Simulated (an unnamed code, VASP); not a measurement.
## CaO in VASP and in the unnamed code

File POSCAR:

```
CaO
1.0
    0.0000000000      2.5889453269      2.5889453269
    2.5889453269      0.0000000000      2.5889453269
    2.5889453269      2.5889453269      0.0000000000
Ca O
1 1
Direct
    0.0000000000      0.0000000000      0.0000000000
    0.2500000000      0.2500000000      0.2500000000
```

File INCAR.step1:

```
SYSTEM = CaO
PREC     = Accurate       ! precision mode
ENCUT    = 1480           ! plane-wave cutoff, eV
ISMEAR   = 0              ! smearing method
SIGMA    = 0.05           ! smearing width, eV
LREAL    = .False.        ! projectors in reciprocal space
LASPH    = .True.         ! aspherical terms in the spheres
NELM     = 120            ! most SCF steps
NBANDS   = 15             ! bands
GGA      = PE             ! functional
ALGO     = Normal         ! electronic algorithm
EDIFF    = 1E-5           ! SCF threshold, eV
LWAVE    = .True.         ! write WAVECAR
LCHARG   = .False.        ! write CHGCAR
GGA_COMPAT= .False.
```

INCAR.step2

```
SYSTEM = CaO
PREC     = Accurate       ! precision mode
ENCUT    = 1480           ! plane-wave cutoff, eV
EDIFF    = 1E-6           ! SCF threshold, eV
ISMEAR   = 0              ! smearing method
SIGMA    = 0.05           ! smearing width, eV
LREAL    = .False.        ! projectors in reciprocal space
LASPH    = .True.         ! aspherical terms in the spheres
NELM     = 120            ! most SCF steps
ALGO     = Normal         ! electronic algorithm
ISIF     = 2              ! what is computed and relaxed
LWAVE    = .False.        ! write WAVECAR
LCHARG   = .False.        ! write CHGCAR
METAGGA  = R2SCAN         ! meta-GGA
LMIXTAU  = .True.       
NBANDS   = 15             ! bands
ISTART   = 1            
GGA_COMPAT= .False.
```

The input KPOINTS:

```
Automatic mesh
0
Gamma
  8 8 8
  0 0 0
```

Input for the unnamed code:

```yaml
crystal:
  lattice:
    - [0.0, 2.5889453269, 2.5889453269]
    - [2.5889453269, 0.0, 2.5889453269]
    - [2.5889453269, 2.5889453269, 0.0]
  atoms:
    - { symbol: Ca, position: [0.0, 0.0, 0.0] }
    - { symbol: O, position: [0.25, 0.25, 0.25] }
basis:
  ecutwfc: 500
  ecutrho_ratio: 4
kpoints:
  mp_grid: { grid: [8, 8, 8] }
hamiltonian:
  xc: r2scan
scf:
  occupations: { method: gaussian, width: 0.05 }
output:
  forces: true
  stress: true
  eigenvalues: true
```

Alike in both runs: task single point; functional r2SCAN; k mesh 8 × 8 × 8; occupations gaussian, width 0.05 eV; no spin polarisation.

```csv
,VASP,unnamed code
version,VASP 6.6.1,unnamed code
potentials or method,"VASP PAW PBE potentials, release 64 (Ca_sv, O_h)","scalar-relativistic, plane waves, PAW"
plane-wave cutoff (eV),1480,500
valence electrons in the cell,16,16
```

The unnamed code gave:

* gap on the k mesh at the Fermi level (eV): 3.83
* least direct gap on the mesh (eV): 4.49
* pressure (GPa): 1.7

Which values does VASP return?

gap on the k mesh at the Fermi level (eV): 3.81; least direct gap on the mesh (eV): 4.47; pressure (GPa): 2.6.

VASP's potentials were made for PBE, not for r2SCAN. With one functional, cell and mesh, what is left measures potentials, basis and numerics.

Cost of the runs:

- unnamed code: 1.6 s of wall time on 2 threads of an Arm Neoverse V2, started by `dft run input.yaml --threads 2 --pin off --max-ram 2662MiB --backend cpu --events-out ev --progress --plain --runs-dir out`.

Each time is that of a single run on a host shared with other jobs, which can slow it. A time includes anything else that the run computed. The unnamed code was a development build. These times show the scale of the cost.
